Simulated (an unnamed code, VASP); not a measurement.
IrO2 in VASP and in the unnamed code

The input INCAR:

```
PREC = Accurate ; ENCUT = 520
EDIFF = 1E-8 ; ISMEAR = -1
SIGMA = 0.05 ; LREAL = False
LASPH = True ; NELM = 120
ALGO = Normal ; ISIF = 2
LWAVE = False ; LCHARG = False
GGA = PS ; LEFG = True
NBANDS = 30 ; GGA_COMPAT = False
```

File KPOINTS:

```
regular mesh
0
Gamma
  8 8 11
```

File POSCAR:

```
IrO2
1.0
    4.4688044593      0.0000000000      0.0000000000
    0.0000000000      4.4688044593      0.0000000000
    0.0000000000      0.0000000000      3.1248852698
Ir O
2 4
Direct
    0.0000000000      0.0000000000      0.0000000000
    0.5000000000      0.5000000000      0.5000000000
    0.3110000000      0.3110000000      0.0000000000
    0.1890000000      0.8110000000      0.5000000000
    0.6890000000      0.6890000000      0.0000000000
    0.8110000000      0.1890000000      0.5000000000
```

Input for the unnamed code:

```yaml
crystal:
  lattice:
    - [4.4688044593, 0.0, 0.0]
    - [0.0, 4.4688044593, 0.0]
    - [0.0, 0.0, 3.1248852698]
  atoms:
    - { symbol: Ir, position: [0.0, 0.0, 0.0] }
    - { symbol: Ir, position: [0.5, 0.5, 0.5] }
    - { symbol: O, position: [0.311, 0.311, 0.0] }
    - { symbol: O, position: [0.189, 0.811, 0.5] }
    - { symbol: O, position: [0.689, 0.689, 0.0] }
    - { symbol: O, position: [0.811, 0.189, 0.5] }
kpoints:
  mp_grid: { grid: [8, 8, 11] }
scf:
  occupations: { method: fermi_dirac, width: 0.05 }
hamiltonian:
  xc: pbesol
  pseudopotentials: { kind: paw }
output:
  forces: true
  stress: true
  eigenvalues: true
  efg: { contact_densities: true }
  write_density: true
  write_potential: true
  elf: true
  volumetric_format: npy
```

Change from the starting cell: volume scaled by 0.98, PAW files.

Alike in both runs: task electric field gradients; functional PBEsol; k mesh 8 × 8 × 11; occupations fermi-dirac, width 0.05 eV; no spin polarisation.

```csv
,VASP,unnamed code
version,VASP 6.6.1,unnamed code
potentials or method,"VASP PAW PBE potentials, release 64 (Ir, O)","PAW with the unnamed code's default frozen-core files, scalar-relativistic"
plane-wave cutoff (eV),520,420
valence electrons in the cell,42,58
```

```tsv
	VASP	unnamed code	unnamed code less VASP
pressure (GPa)	7.6	4.4	-3.21
traceless stress, the component that is largest in VASP (GPa)	6.99	5.91	-1.074
rms of the force components (eV/Å)	0.317	0.296	-0.0205
size of Vzz on the site where it differs most (V/Å²)	254.0	160.2	-93.85
```

VASP's potentials were made for PBE, not for PBEsol. Atom by atom the forces differ by 0.021 eV/Å (rms over components). VASP's potentials hold 42 valence electrons a cell and the unnamed code's 58, so a difference there can come from the potentials and not from the codes.

Neither program's run includes spin-orbit coupling.

Time and hardware:

- unnamed code: 4.2 s of wall time on 2 threads of an Intel Xeon 6975P-C (Granite Rapids), started by `dft run input.yaml --threads 2 --pin off --max-ram 8192MiB --backend cpu --events-out ev --progress --plain --runs-dir out`.

Each run was timed once on a host shared with other jobs, which can slow it. A run may also have computed things that aren't shown. The unnamed code was a development build.
